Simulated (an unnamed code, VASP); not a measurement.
**Two plane-wave programs on BaS**

```xyz
4
Lattice="5.3844 0.0000 0.0000 -2.6922 4.6631 0.0000 0.0000 0.0000 6.3817" Properties=species:S:1:pos:R:3 pbc="T T T"
Ba    0.0000    3.1087    1.5954
Ba    2.6922    1.5544    4.7863
S     2.6922    1.5544    1.5954
S     0.0000    3.1087    4.7863
```

Alike in both runs: task single point; functional HSE06; k mesh 6 × 6 × 2; no spin polarisation.

|  | VASP | unnamed code |
| --- | --- | --- |
| version | VASP 6.6.1 | unnamed code |
| potentials or method | VASP PAW PBE potentials, release 64 (Ba_sv, S) | plane waves, PAW |
| plane-wave cutoff (eV) | 520 | 420 |
| occupations | gaussian, width 0.01 eV | fixed |
| valence electrons in the cell | 32 | 32 |

The unnamed code gave:

- gap on the k mesh at the Fermi level (eV): 3.48
- pressure (GPa): -0.1
- traceless stress, the component that is largest in VASP (GPa): 0.43

Which values does VASP return?

gap on the k mesh at the Fermi level (eV): 3.40; pressure (GPa): 0.3; traceless stress, the component that is largest in VASP (GPa): 0.51.

The unnamed code's warnings: stress exchange threshold loose, stress scf threshold loose.

The k mesh is coarse, so the values compare programs but aren't converged. Neither program's run includes spin-orbit coupling.

Cost of the runs:

|  | VASP | unnamed code |
| --- | --- | --- |
| wall time | not given | 81 s |
| run on | 2 cores (one MPI rank each) | 4 threads |
| processor | Intel Xeon Platinum 8259CL (Skylake/Cascade Lake) | not recorded |
| launch command | `mpirun -np 2 vasp_std > vasp.out` | `dft run input.yaml --threads 4 --pin off --max-ram 3686MiB --backend cpu --events-out ev --progress --plain --runs-dir out` |

Each run was timed once on a host shared with other jobs, which can slow it. A run may also have computed things that aren't shown. The unnamed code was a development build.
